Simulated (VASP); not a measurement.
Set up this calculation in VASP 6.6.1, as the native input.

```
Task                   : single point
Functional             : PBE
Potentials or basis    : VASP PAW PBE potentials, release 64 (Hf_pv)
Cutoff                 : 520 eV
k mesh                 : 13 × 8 × 1
Occupations            : fermi-dirac, width 0.05 eV
Spin                   : no spin polarisation
Dipole correction      : yes
Further INCAR settings : ALGO = Normal; EDIFF = 1e-06; NBANDS = 39
```

The structure of Hf lies in POSCAR:

```
Hf
1.0
    3.2031969917      0.0000000000      0.0000000000
    0.0000000000      5.0702495505      0.0000000000
    0.0000000000      0.0000000000     22.4728000000
Hf
6
Direct
    0.7500000000      0.7500000000      0.3611102861
    0.2500000000      0.2500000000      0.4001720238
    0.2500000000      0.7500000000      0.4783484240
    0.7500000000      0.2500000000      0.5216515782
    0.7500000000      0.7500000000      0.5998279615
    0.2500000000      0.2500000000      0.6388897264
```

The input as run:

INCAR

```
SYSTEM = Hf
ALGO = Normal
DIPOL = 0.5 0.5 0.500
EDIFF = 1E-6
ENCUT = 520
GGA = PE
IDIPOL = 3
ISIF = 2
ISMEAR = -1
LASPH = .TRUE.
LCHARG = .TRUE.
LDIPOL = .TRUE.
LELF = .TRUE.
LREAL = .FALSE.
LVACPOTAV = .TRUE.
LVHAR = .TRUE.
LWAVE = .FALSE.
NBANDS = 39
NELM = 60
PREC = Accurate
SIGMA = 0.05
```

KPOINTS

```
k-points
0
G
  13 8 1
  0 0 0
```

Potentials or basis: VASP PAW PBE potentials, release 64 (Hf_pv).

The run is started by

```console
$ cat potpaw_PBE.64/Hf_pv/POTCAR > POTCAR
$ mpirun -np 1 vasp_std > vasp.out
```

It gave:

```yaml
Largest_force: 0.041 eV/Å
Band_gap_on_the_k_mesh: zero (band 30 reaches -0.17 eV, above the bottom of band 31 at -0.63 eV)
```

Caveat: spin-orbit coupling is left out, which moves the levels of the heavy elements.

It took 15 min on 1 thread of Intel(R) Xeon(R) Platinum 8375C CPU @ 2.90GHz (Ice Lake), on a shared host, peak memory 0.62 GiB.
